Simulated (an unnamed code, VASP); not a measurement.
**TiO2 in VASP and in the unnamed code**

Contents of INCAR:

```
ALGO     = Normal         # electronic algorithm
EDIFF    = 1E-6           # SCF threshold, eV
ENCUT    = 520            # plane-wave cutoff, eV
GGA      = PE             # functional
ISIF     = 2              # what is computed and relaxed
ISMEAR   = 0              # smearing method
IVDW     = 12             # dispersion correction
LASPH    = T              # aspherical terms in the spheres
LCHARG   = T              # write CHGCAR
LDAU     = T              # DFT+U
LDAUJ    = 0 0          
LDAUL    = 2 -1           # shell
LDAUPRINT= 1            
LDAUTYPE = 2            
LDAUU    = 4 0            # U, eV
LELF     = T              # ELF
LMAXMIX  = 4              # l up to which the mixer works
LREAL    = F              # projectors in reciprocal space
LVHAR    = T            
LWAVE    = F              # write WAVECAR
NBANDS   = 19             # bands
NELM     = 150            # most SCF steps
PREC     = Accurate       # precision mode
SIGMA    = 0.05           # smearing width, eV
```

KPOINTS

```
k-points
0
Gamma
  12 12 12
```

Contents of POSCAR:

```
TiO2
1.0
    1.4628233718      0.8445614675      4.7610403974
   -1.4628233718      0.8445614675      4.7610403974
    0.0000000000     -1.6891229350      4.7610403973
Ti O
1 2
Direct
    0.0000000000      0.0000000000      0.0000000000
    0.6017580785      0.6017580785      0.6017580785
    0.3982419215      0.3982419215      0.3982419215
```

Input for the unnamed code:

```yaml
crystal:
  lattice:
    - [1.4628233718, 0.8445614675, 4.7610403974]
    - [-1.4628233718, 0.8445614675, 4.7610403974]
    - [0.0, -1.689122935, 4.7610403973]
  atoms:
    - { symbol: Ti, position: [0.0, 0.0, 0.0] }
    - { symbol: O, position: [0.6017580785, 0.6017580785, 0.6017580785] }
    - { symbol: O, position: [0.3982419215, 0.3982419215, 0.3982419215] }
basis:
  ecutwfc: 520.0
kpoints:
  mp_grid: { grid: [12, 12, 12] }
hamiltonian:
  xc: pbe
  pseudopotentials: { kind: paw, paw: { folder: soft_1 } }
  dispersion: d3bj
  hubbard: { sites: [{ species: Ti, l: d, u_eff: 4.0 }] }
scf:
  occupations: { method: gaussian, width: 0.05 }
output:
  forces: true
  stress: true
  eigenvalues: true
```

Alike in both runs: task single point; functional PBE; dispersion D3(BJ); k mesh 12 × 12 × 12; occupations gaussian, width 0.05 eV; no spin polarisation; Hubbard terms Ti d U = 4.0 eV.

|  | VASP | unnamed code |
| --- | --- | --- |
| version | VASP 6.6.1 | unnamed code |
| potentials or method | VASP PAW PBE potentials, release 64 (Ti_sv, O) | scalar-relativistic, plane waves, PAW |
| plane-wave cutoff (eV) | 520 | 520 |
| valence electrons in the cell | 24 | 24 |

VASP gave:

```
gap on the k mesh at the Fermi level (eV)                     : 3.26
least direct gap on the mesh (eV)                             : 3.65
pressure (GPa)                                                : 22.6
traceless stress, the component that is largest in VASP (GPa) : -7.21
rms of the force components (eV/Å)                            : 0.841
```

Question: What did the unnamed code give for the same quantities?

Answer: gap on the k mesh at the Fermi level (eV): 3.16; least direct gap on the mesh (eV): 3.54; pressure (GPa): 17.7; traceless stress, the component that is largest in VASP (GPa): -6.11; rms of the force components (eV/Å): 0.625.

The programs project onto different local orbitals, so the same U acts differently, and such runs can settle in different states. Atom by atom the forces differ by 0.216 eV/Å (rms over components).

Cost of the runs:

|  | VASP | unnamed code |
| --- | --- | --- |
| wall time | not given | 21 s |
| run on | 1 core | 1 thread |
| processor | Intel Xeon 6975P-C (Granite Rapids) | Arm Neoverse N1 |
| launch command | `mpirun -np 1 vasp_std > vasp.out` | `dft run input.yaml --threads 1 --pin off --max-ram 2048MiB --backend cpu --events-out ev --progress --plain --runs-dir out` |

Each time is that of a single run on a host shared with other jobs, which can slow it. A time includes anything else that the run computed. The unnamed code was a development build.
